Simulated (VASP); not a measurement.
# Be (Im-3m) in VASP: a series of runs

The runs below take Be through relaxation of cell and atoms, with PBEsol.

All numbers are computed with VASP 6.6.1; they aren't measurements. Logs are shortened: lines on timing, memory, paths and dates and some standing lists are left out, and cuts for length are marked.

## 1. The cell of the first run

Symmetry: Im-3m, No. 229, cubic system. Conventional cell: a = 1.966 Å, b = 1.966 Å, c = 1.966 Å, α = 90.00°, β = 90.00°, γ = 90.00°. Be (site symmetry m-3m) has 14 Be at 1.70 to 1.97 Å within 2.3 Å.

This isn't the form of Be at room conditions, which is hcp.

## 2. Relaxation of cell and atoms, PBEsol, target pressure 290 GPa, at which the enthalpy is minimised

Input file INCAR:

```
SYSTEM = Be
PREC = Accurate
ENCUT = 600
EDIFF = 1E-6
ISMEAR = -1
SIGMA = 0.05
LREAL = .FALSE.
LASPH = .TRUE.
NELM = 100
ALGO = Normal
ISIF = 3
LWAVE = .FALSE.
LCHARG = .FALSE.
GGA = PS
IBRION = 2
NSW = 60
EDIFFG = -0.005
PSTRESS = 2900.0
```

Input file KPOINTS:

```
regular mesh
0
G
  27 27 27
  0 0 0
```

Input file POSCAR:

```
Be
1.0
   -0.9829338008      0.9829338008      0.9829338008
    0.9829338008     -0.9829338008      0.9829338008
    0.9829338008      0.9829338008     -0.9829338008
Be
1
Direct
    0.0000000000      0.0000000000      0.0000000000
```

Potentials or basis: VASP PAW PBE potentials, release 64 (Be).

Started as:

```bash
cat potpaw_PBE.64/Be/POTCAR > POTCAR
mpirun -np 1 vasp_std > vasp.out
```

OUTCAR:

```text
SYSTEM = Be
   PREC = Accurate
   ENCUT = 600
   EDIFF = 1E-6
   ISMEAR = -1
   LREAL = .FALSE.
   LASPH = .TRUE.
   NELM = 100
   ISIF = 3
   GGA = PS
   IBRION = 2
   NSW = 60
   EDIFFG = -0.005
   PSTRESS = 2900.0

 ion  position               nearest neighbor table
   1  0.000  0.000  0.000-

  LATTYP: Found a body centered cubic cell.
 ALAT       =     1.9658676016

  Lattice vectors:

 A1 = (  -0.9829338008,   0.9829338008,   0.9829338008)
 A2 = (   0.9829338008,  -0.9829338008,   0.9829338008)
 A3 = (   0.9829338008,   0.9829338008,  -0.9829338008)

Analysis of symmetry for initial positions (statically):
=====================================================================
 Subroutine PRICEL returns:
 Original cell was already a primitive cell.

 Routine SETGRP: Setting up the symmetry group for a
 body centered cubic supercell.

 Subroutine GETGRP returns: Found 48 space group operations
 (whereof 48 operations were pure point group operations)
 out of a pool of 48 trial point group operations.

The static configuration has the point symmetry O_h .

Analysis of symmetry for dynamics (positions and initial velocities):
=====================================================================
 Subroutine PRICEL returns:
 Original cell was already a primitive cell.

 Routine SETGRP: Setting up the symmetry group for a
 body centered cubic supercell.

 Subroutine GETGRP returns: Found 48 space group operations
 (whereof 48 operations were pure point group operations)
 out of a pool of 48 trial point group operations.

The dynamic configuration has the point symmetry O_h .

 Subroutine INISYM returns: Found 48 space group operations
 (whereof 48 operations are pure point group operations),
 and found     1 'primitive' translations

----------------------------------------------------------------------------------------

                                     Primitive cell

  volume of cell :       3.7987

  direct lattice vectors                    reciprocal lattice vectors
    -0.982933801  0.982933801  0.982933801     0.000000000  0.508681256  0.508681256
     0.982933801 -0.982933801  0.982933801     0.508681256  0.000000000  0.508681256
     0.982933801  0.982933801 -0.982933801     0.508681256  0.508681256  0.000000000

  length of vectors
     1.702491283  1.702491283  1.702491283     0.719383931  0.719383931  0.719383931

  position of ions in fractional coordinates (direct lattice)
     0.000000000  0.000000000  0.000000000

  ion indices of the primitive-cell ions
   primitive index   ion index
                 1           1

----------------------------------------------------------------------------------------

 KPOINTS: regular mesh

Automatic generation of k-mesh.
 Grid dimensions read from file:
 generate k-points for:   27   27   27

 Generating k-lattice:

  Cartesian coordinates                     Fractional coordinates (reciprocal lattice)
     0.000000000  0.018840047  0.018840047     0.037037037  0.000000000  0.000000000
     0.018840047  0.000000000  0.018840047     0.000000000  0.037037037  0.000000000
     0.018840047  0.018840047  0.000000000     0.000000000  0.000000000  0.037037037

  Length of vectors
     0.026643849  0.026643849  0.026643849

  Shift w.r.t. Gamma in fractional coordinates (k-lattice)
     0.000000000  0.000000000  0.000000000

 Subroutine IBZKPT returns following result:
 ===========================================

 Found    560 irreducible k-points:

 Following reciprocal coordinates:
            Coordinates               Weight
  0.000000  0.000000  0.000000      1.000000
  0.037037  0.000000  0.000000     12.000000
  0.074074  0.000000  0.000000     12.000000
  0.111111  0.000000  0.000000     12.000000
  0.148148  0.000000  0.000000     12.000000
  0.185185  0.000000  0.000000     12.000000
[... 16 lines left out ...]
  0.333333  0.037037  0.000000     48.000000
  0.370370  0.037037 -0.000000     48.000000
 [... further k-points ...]
   k-points           NKPTS =    560   k-points in BZ     NKDIM =    560   number of bands    NBANDS=      5
   number of dos      NEDOS =    301   number of ions     NIONS =      1
   total plane-waves  NPLWV =   2744
   dimension x,y,z NGX =    14 NGY =   14 NGZ =   14
   dimension x,y,z NGXF=    28 NGYF=   28 NGZF=   28
   ions per type =               1
   NGX,Y,Z   is equivalent  to a cutoff of  13.67, 13.67, 13.67 a.u.
   NGXF,Y,Z  is equivalent  to a cutoff of  27.34, 27.34, 27.34 a.u.
 SYSTEM =  Be
   PREC   = accura    normal or accurate (medium, high low for compatibility)
   ISTART =      0    job   : 0-new  1-cont  2-samecut
   ICHARG =      2    charge: 1-file 2-atom 10-const
   ISPIN  =      1    spin polarized calculation?
   LNONCOLLINEAR =      F non collinear calculations
   LSORBIT =      F    spin-orbit coupling
   LASPH  =      T    aspherical Exc in radial PAW
   ENCUT  =  600.0 eV  44.10 Ry    6.64 a.u.   3.40  3.40  3.40*2*pi/ulx,y,z
   NELM   =    100;   NELMIN=  2; NELMDL= -5     # of ELM steps
   EDIFF  = 0.1E-05   stopping-criterion for ELM
   LREAL  =      F    real-space projection
   EDIFFG = -.5E-02   stopping-criterion for IOM
   NSW    =     60    number of steps for IOM
   IBRION =      2    ionic relax: 0-MD 1-quasi-New 2-CG
   NFREE  =      1    steps in history (QN), initial steepest desc. (CG)
   ISIF   =      3    stress and relaxation
   ISYM   =      2    0-nonsym 1-usesym 2-fastsym
   POTIM  = 0.5000    time-step for ionic-motion
   TEBEG  =    0.0;   TEEND  =   0.0 temperature during run
   PSTRESS= 2900.0 pullay stress
   NELECT =       2.0000    total number of electrons
   NUPDOWN=      -1.0000    fix difference up-down
   EMIN   =  10.00;   EMAX   =-10.00  energy-range for DOS
   EFERMI =   0.00;   METHOD = LEGACY
   ISMEAR =    -1;   SIGMA  =   0.05  broadening in eV -4-tet -1-fermi 0-gaus
   EFERMI_NEDOS =   21; number of points for ismear=-14 and -15
   IALGO  =     38    algorithm
   IMIX   =      4    mixing-type and parameters
     AMIX     =   0.40;   BMIX     =  1.00
     AMIX_MAG =   1.60;   BMIX_MAG =  1.00
  volume/ion in A,a.u.               =       3.80        25.63
  Fermi-wavevector in a.u.,A,eV,Ry     =   1.321926  2.498078 23.776032  1.747489
  Thomas-Fermi vector in A             =   2.451645
   LORBIT       =      0    0 simple, 1 ext, 2 COOP (PROOUT), +10 PAW based schemes
   GGA     = PS    functional components
   LHFCALC =     F    Hartree Fock is set to
   AEXX    =    0.0000 exact exchange contribution
   IVDW    =     0    specifies the selected vdW correction
   LEPSILON=     F    determine dielectric tensor
   LRPA    =     F    only Hartree local field effects (RPA)
 conjugate gradient relaxation of ions
 non-spin polarized calculation
  energy-cutoff  :      600.00
  volume of cell :        3.80
 maximum number of plane-waves:       140
 NGX is ok and might be reduce to    14

--------------------------------------- Ionic step        1  -------------------------------------------

 number of electron       2.0000000 magnetization

 Free energy of the ion-electron system (eV)
  ---------------------------------------------------
  ext. energy  EPLUGINS =         0.00000000
  ---------------------------------------------------
  free energy    TOTEN  =        -1.76879494 eV

  energy without entropy =       -1.76810726  energy(sigma->0) =       -1.76845110

------------------------ aborting loop because EDIFF is reached ----------------------------------------

  FORCE on cell =-STRESS in cart. coord.  units (eV):
  Direction    XX          YY          ZZ          XY          YZ          ZX
  --------------------------------------------------------------------------------------
  -------------------------------------------------------------------------------------
  Total        6.9219060      6.9219060      6.9219060     -0.0000000      0.0000000      0.0000000
  in kB     2919.4663676   2919.4663676   2919.4663676     -0.0000000      0.0000000      0.0000000
  external PRESSURE =      19.4663676 kB  Pullay stress =    2900.0000000 kB

 VOLUME and BASIS-vectors are now :
 -----------------------------------------------------------------------------
  energy-cutoff  :      600.00
  volume of cell :        3.80
      direct lattice vectors                 reciprocal lattice vectors
    -0.982933801  0.982933801  0.982933801     0.000000000  0.508681256  0.508681256
     0.982933801 -0.982933801  0.982933801     0.508681256  0.000000000  0.508681256
     0.982933801  0.982933801 -0.982933801     0.508681256  0.508681256  0.000000000
[... 44 lines left out ...]
  FREE ENERGIE OF THE ION-ELECTRON SYSTEM (eV)
  ---------------------------------------------------
  free  energy   TOTEN  =        -1.8146608107 eV

  energy  without entropy=       -1.8139692914  energy(sigma->0) =       -1.81431505

  enthalpy is  TOTEN    =         5.1071219594 eV   P V=        6.9217827701

--------------------------------------- Ionic step        3  -------------------------------------------

 number of electron       2.0000000 magnetization

 Free energy of the ion-electron system (eV)
  ---------------------------------------------------
  ext. energy  EPLUGINS =         0.00000000
  ---------------------------------------------------
  free energy    TOTEN  =        -1.78393818 eV

  energy without entropy =       -1.78324923  energy(sigma->0) =       -1.78359371

 E-fermi :  15.7775     XC(G=0): -13.2918

 val. band max:       15.7691878367   @ k =  -0.4074   0.4074   0.4074
 cond. band min:      15.7795977457   @ k =  -0.4074  -0.4074   0.2222
 fundamental gap:      0.0104099090
 Fermi energy:        15.7774872567

 k-point     1 :       0.0000    0.0000    0.0000
  band No.  band energies     occupation
      1      -0.3914      2.00000
      2      50.4520      0.00000
      3      50.4520      0.00000
      4      50.4520      0.00000
      5      65.2679      0.00000

 k-point     2 :       0.0370    0.0000    0.0000
  band No.  band energies     occupation
      1      -0.3405      2.00000
      2      49.9954      0.00000
      3      50.0203      0.00000
      4      50.3181      0.00000
      5      63.8873      0.00000

 k-point     3 :       0.0741    0.0000    0.0000
  band No.  band energies     occupation
      1      -0.1874      2.00000
      2      48.5642      0.00000
      3      48.9079      0.00000
      4      49.9221      0.00000
      5      61.3124      0.00000
[... 153 lines left out ...]
 k-point    23 :       0.3333    0.0370    0.0000
  band No.  band energies     occupation
      1       4.3851      2.00000
      2      25.7264      0.00000
      3      38.8880      0.00000
      4      42.7018      0.00000
      5      50.9053      0.00000

 k-point    24 :       0.3704    0.0370   -0.0000
  band No.  band energies     occupation
      1       5.3301      2.00000
      2      23.3699      0.00000
      3      38.2155      0.00000
      4      42.0994      0.00000
      5      50.2071      0.00000

 [... further k-points ...]
[... 5 lines left out ...]
  --------------------------------------------------------------------------------------
  -------------------------------------------------------------------------------------
  Total        6.8906801      6.8906801      6.8906801      0.0000000      0.0000000      0.0000000
  in kB     2899.9301792   2899.9301792   2899.9301792      0.0000000      0.0000000      0.0000000
  external PRESSURE =      -0.0698208 kB  Pullay stress =    2900.0000000 kB

 VOLUME and BASIS-vectors are now :
 -----------------------------------------------------------------------------
  energy-cutoff  :      600.00
  volume of cell :        3.81
      direct lattice vectors                 reciprocal lattice vectors
    -0.983652528  0.983652528  0.983652528     0.000000000  0.508309577  0.508309577
     0.983652528 -0.983652528  0.983652528     0.508309577  0.000000000  0.508309577
     0.983652528  0.983652528 -0.983652528     0.508309577  0.508309577  0.000000000

 POSITION                                       TOTAL-FORCE (eV/Angst)
 -----------------------------------------------------------------------------------
      0.00000      0.00000      0.00000         0.000000      0.000000      0.000000
 -----------------------------------------------------------------------------------
    total drift:                               -0.000000     -0.000000     -0.000000

  FREE ENERGIE OF THE ION-ELECTRON SYSTEM (eV)
  ---------------------------------------------------
  free  energy   TOTEN  =        -1.7839381842 eV

  energy  without entropy=       -1.7832492344  energy(sigma->0) =       -1.78359371

  enthalpy is  TOTEN    =         5.1069078133 eV   P V=        6.8908459974

 reached required accuracy - stopping structural energy minimisation
```

Run time: 4.1 s. Hardware: 1 thread of Intel Xeon 6975P-C (Granite Rapids), shared host; peak memory 0.12 GiB.

Results:

| Quantity | Value |
| --- | --- |
| Free energy | -1.7839 eV |
| Relaxed volume | 3.81 Å³/atom |
| Relaxed cell | a = 1.704 Å, b = 1.704 Å, c = 1.704 Å, α = 109.47°, β = 109.47°, γ = 109.47° |
| Space group after relaxing (to 0.1 Å) | Im-3m (No. 229) |
| Energy change on relaxing (the run minimises the enthalpy) | -15.1 meV/atom |
| Ionic steps | 3 |
| Pressure after relaxing | 290.0 GPa |
| Band gap on the k mesh | zero (bands 1 and 2 overlap by 8.88 eV) |

The path:
```tsv
step	energy change (eV)	largest force (eV/Å)	pressure (GPa)	volume (Å³)
1	0.0000	0.0000	291.95	3.80
2	-0.0459	0.0000	286.05	3.82
3	-0.0151	0.0000	289.99	3.81
```

Final structure:
```yaml
crystal:
  lattice:
    - [-0.98365, 0.98365, 0.98365]
    - [0.98365, -0.98365, 0.98365]
    - [0.98365, 0.98365, -0.98365]
  atoms:
    - { symbol: Be, position: [0.00000, 0.00000, 0.00000] }
```

Caveat: the cell is relaxed towards a set pressure, so the run minimises the enthalpy, not the energy; the PAW data sets were made with another functional, which shifts forces and pressure a little.

## 3. Relaxation of cell and atoms, PBEsol, target pressure 290 GPa, at which the enthalpy is minimised

Input file INCAR:

```
ALGO     = Normal         # electronic algorithm
EDIFF    = 1E-6           # SCF threshold, eV
EDIFFG   = -0.005         # ionic threshold
ENCUT    = 600            # plane-wave cutoff, eV
GGA      = PS             # functional
IBRION   = 2              # ionic algorithm
ISIF     = 3              # what is computed and relaxed
ISMEAR   = -1             # smearing method
LASPH    = True           # aspherical terms in the spheres
LCHARG   = False          # write CHGCAR
LREAL    = False          # projectors in reciprocal space
LWAVE    = False          # write WAVECAR
NELM     = 100            # most SCF steps
NSW      = 32             # ionic steps
PREC     = Accurate       # precision mode
PSTRESS  = 2900.0       
SIGMA    = 0.05           # smearing width, eV
```

Input file KPOINTS:

```
k-points
0
Gamma
  27 27 27
```

Input file POSCAR:

```
Be
1.0
   -0.9825069843      0.9825069843      0.9825069843
    0.9825069843     -0.9825069843      0.9825069843
    0.9825069843      0.9825069843     -0.9825069843
Be
1
Direct
    0.0000000000      0.0000000000      0.0000000000
```

Potentials or basis: VASP PAW PBE potentials, release 64 (Be).

Started as:

```bash
cat potpaw_PBE.64/Be/POTCAR > POTCAR
mpirun -np 1 vasp_std > vasp.out
```

Wall time 4.4 s (1 thread of Intel Xeon 6975P-C (Granite Rapids), shared host); peak memory 0.12 GiB.

It converged, with:

```yaml
Free_energy: -1.7837 eV
Relaxed_volume: 3.81 Å³/atom
Relaxed_cell: a = 1.704 Å, b = 1.704 Å, c = 1.704 Å, α = 109.47°, β = 109.47°, γ = 109.47°
Space_group_after_relaxing_to_0.1_Å: Im-3m (No. 229)
Energy_change_on_relaxing_the_run_minimises_the_enthalpy: -24.0 meV/atom
Ionic_steps: 3
Pressure_after_relaxing: 290.0 GPa
Band_gap_on_the_k_mesh: zero (bands 1 and 2 overlap by 8.88 eV)
```

Step by step:
```csv
step,energy change (eV),largest force (eV/Å),pressure (GPa),volume (Å³)
1,0.0000,0.0000,293.11,3.79
2,-0.0731,0.0000,283.71,3.83
3,-0.0240,0.0000,290.02,3.81
```

Final structure:
```xyz
1
Lattice="-0.9836 0.9836 0.9836 0.9836 -0.9836 0.9836 0.9836 0.9836 -0.9836" Properties=species:S:1:pos:R:3 pbc="T T T"
Be    0.0000    0.0000    0.0000
```

Levels at points of the mesh, in eV from the Fermi level:
| k point | band 1 | band 2 | band 3 | band 4 |
| --- | --- | --- | --- | --- |
| (0.00, 0.00, 0.00) | -16.17 | 34.68 | 34.68 | 34.68 |

Caveat: the cell is relaxed towards a set pressure, so the run minimises the enthalpy, not the energy; the PAW data sets were made with another functional, which shifts forces and pressure a little.
